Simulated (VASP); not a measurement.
A run of VASP 6.6.1 is set up as follows.

INCAR

```
SYSTEM = MgCd2Se
PREC     = Accurate       ! precision mode
ENCUT    = 600            ! plane-wave cutoff, eV
EDIFF    = 1E-6           ! SCF threshold, eV
ISMEAR   = 0              ! smearing method
SIGMA    = 0.2            ! smearing width, eV
LREAL    = .False.        ! projectors in reciprocal space
LASPH    = .True.         ! aspherical terms in the spheres
NELM     = 120            ! most SCF steps
ALGO     = Normal         ! electronic algorithm
ISIF     = 2              ! what is computed and relaxed
LWAVE    = .False.        ! write WAVECAR
LCHARG   = .False.        ! write CHGCAR
GGA      = PE             ! functional
NBANDS   = 24             ! bands
GGA_COMPAT= .False.
```

The input KPOINTS:

```
regular mesh
0
Gamma
  5 5 3
  0 0 0
```

File POSCAR:

```
MgCd2Se
1.0
    4.0005582400      0.0000000000      0.0000000000
    0.0000000000      4.0005582400      0.0000000000
    0.0000000000      0.0000000000      7.9815742174
Mg Cd Se
1 2 1
Direct
    0.5000000000      0.5000000000      0.5000000000
    0.0000000000      0.5000000000      0.2242922620
    0.5000000000      0.0000000000      0.7757077380
    0.0000000000      0.0000000000      0.0000000000
```

Potentials or basis: VASP PAW PBE potentials, release 64 (Mg, Cd, Se).

Command:

```console
$ cat potpaw_PBE.64/Mg/POTCAR potpaw_PBE.64/Cd/POTCAR potpaw_PBE.64/Se/POTCAR > POTCAR
$ mpirun -np 1 vasp_std > vasp.out
```

**Question.** Predict the largest force.

**Answer.** 0.044 eV/Å.

**Question.** Predict the band gap on the k mesh.

**Answer.** Zero (bands 16 and 17 overlap by 0.44 eV).

**Question.** Predict the pressure.

**Answer.** -0.2 GPa.

Stress tensor (GPa, compression positive):
```
-0.15  0.00  0.00
 0.00 -0.15  0.00
 0.00  0.00 -0.37
```

Caveat: semilocal functionals underestimate gaps, and a narrow one can read as zero.

Cost: the PBE single point behind this (4 atoms in its input) took 42 s of wall time on one MPI rank of Intel Xeon (Emerald Rapids). The host was shared with other jobs, which can slow a run.
